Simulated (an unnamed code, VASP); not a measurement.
**KBr: VASP beside the unnamed code**

The input POSCAR:

```
KBr
1.0
    0.0000000000      3.4241007647      3.3022478201
    3.4241007647      0.0000000000      3.3022478201
    3.4241007647      3.4241007647      0.0000000000
K Br
1 1
Direct
    0.0000000000      0.0000000000      0.0000000000
    0.5000000000      0.5000000000      0.5000000000
```

Contents of INCAR.step1:

```
PREC     = Accurate       # precision mode
ENCUT    = 520            # plane-wave cutoff, eV
EDIFF    = 1E-5           # SCF threshold, eV
ISMEAR   = 0              # smearing method
SIGMA    = 0.01           # smearing width, eV
LREAL    = False          # projectors in reciprocal space
LASPH    = True           # aspherical terms in the spheres
NELM     = 60             # most SCF steps
ALGO     = Normal         # electronic algorithm
ISIF     = 2              # what is computed and relaxed
LWAVE    = True           # write WAVECAR
LCHARG   = False          # write CHGCAR
NBANDS   = 15             # bands
GGA      = PE             # functional
```

Contents of INCAR.step2:

```
PREC     = Accurate       # precision mode
ENCUT    = 520            # plane-wave cutoff, eV
EDIFF    = 1E-6           # SCF threshold, eV
ISMEAR   = 0              # smearing method
SIGMA    = 0.01           # smearing width, eV
LREAL    = False          # projectors in reciprocal space
LASPH    = True           # aspherical terms in the spheres
NELM     = 60             # most SCF steps
ALGO     = Normal         # electronic algorithm
ISIF     = 2              # what is computed and relaxed
LWAVE    = False          # write WAVECAR
LCHARG   = False          # write CHGCAR
GGA      = PE             # functional
LHFCALC  = True           # exact exchange
HFSCREEN = 0.2079         # screening, 1/A
PRECFOCK = Normal       
NBANDS   = 15             # bands
ISTART   = 1
```

The input KPOINTS:

```
regular mesh
0
Gamma
  4 4 4
```

Input for the unnamed code:

```yaml
crystal:
  lattice:
    - [0.0, 3.4241007647, 3.3022478201]
    - [3.4241007647, 0.0, 3.3022478201]
    - [3.4241007647, 3.4241007647, 0.0]
  atoms:
    - { symbol: K, position: [0.0, 0.0, 0.0] }
    - { symbol: Br, position: [0.5, 0.5, 0.5] }
kpoints:
  mp_grid: { grid: [4, 4, 4] }
  band_path:
    path:
      - [0.0, 0.0, 0.0]
      - [0.5, 0.0, 0.5]
      - [0.625, 0.25, 0.625]
      - [0.375, 0.375, 0.75]
      - [0.5, 0.5, 0.5]
      - [0.5, 0.25, 0.75]
    npoints: 1
hamiltonian:
  xc: hse06
scf:
  occupations: { method: fixed }
  n_extra_bands: 4
output:
  forces: true
  stress: true
  eigenvalues: true
```

Change from the starting cell: biaxial_xy strain +3.7%.

Alike in both runs: task single point; functional HSE06; k mesh 4 × 4 × 4; no spin polarisation.

```csv
,VASP,unnamed code
version,VASP 6.6.1,unnamed code
potentials or method,"VASP PAW PBE potentials, release 64 (K_sv, Br)","plane waves, PAW"
plane-wave cutoff (eV),520,420
occupations,"gaussian, width 0.01 eV",fixed
valence electrons in the cell,16,16
```

VASP gave:

| Quantity | Value |
| --- | --- |
| gap on the k mesh at the Fermi level (eV) | 5.39 |
| pressure (GPa) | -0.5 |
| traceless stress, the component that is largest in VASP (GPa) | 0.56 |

Task: What did the unnamed code give for the same quantities?

Result: gap on the k mesh at the Fermi level (eV): 5.39; pressure (GPa): -0.5; traceless stress, the component that is largest in VASP (GPa): 0.55.

The unnamed code's warnings: stress exchange threshold loose, stress scf threshold loose.
